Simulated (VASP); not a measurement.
**RaI2: single point with r2SCAN**

The system is RaI2.

```
Ra I
1.0
     5.35280    0.00000    0.00000
    -2.67640    4.63566    0.00000
     0.00000    0.00000    9.75193
Ra I
1 2
Direct
  0.00000 0.00000 0.00000
  0.33333 0.66667 0.18227
  0.66667 0.33333 0.81773
```

| Item | Value |
| --- | --- |
| Program | VASP 6.6.1 |
| Task | single point |
| Functional | r2SCAN |
| Potentials or basis | VASP PAW PBE potentials, release 64 (Ra_sv, I) |
| Cutoff | 520 eV |
| k mesh | 6 × 6 × 4 |
| Occupations | gaussian, width 0.02 eV |
| Spin | no spin polarisation |
| Dipole correction | no |
| Further INCAR settings | ALGO = Normal; EDIFF = 1e-07; NBANDS = 19 |

The pressure is 0.0 GPa. The largest force is 0.003 eV/Å and the band gap on the k mesh is 4.80 eV (least direct gap 4.85 eV).

Forces in eV/Å, atoms in the order of the input:
```
Ra   0.000  0.000  0.000
I    0.000  0.000 -0.003
I    0.000  0.000  0.003
```

Levels at points of the mesh, in eV from the valence-band top:
| k point | band 10 | band 11 | band 12 | band 13 | band 14 | band 15 |
| --- | --- | --- | --- | --- | --- | --- |
| (0.00, 0.00, 0.00) | -0.11 | -0.11 | -0.06 | 4.80 | 5.61 | 5.61 |
| (0.50, 0.00, 0.00) | -0.31 | -0.30 | -0.18 | 4.96 | 6.36 | 6.74 |
| (0.00, 0.00, 0.50) | -0.11 | -0.11 | -0.10 | 5.00 | 5.61 | 5.61 |
| (0.50, 0.00, 0.50) | -0.31 | -0.30 | -0.16 | 4.97 | 6.39 | 6.71 |

Run time: 8.8 min on 1 thread of Intel(R) Xeon(R) Platinum 8259CL CPU @ 2.50GHz (Skylake/Cascade Lake) (shared host), peak memory 0.47 GiB.

Caveat: the PAW data sets were made with another functional, which shifts forces and pressure a little; spin-orbit coupling is left out, which moves the levels of the heavy elements. A k mesh can miss the band edges.
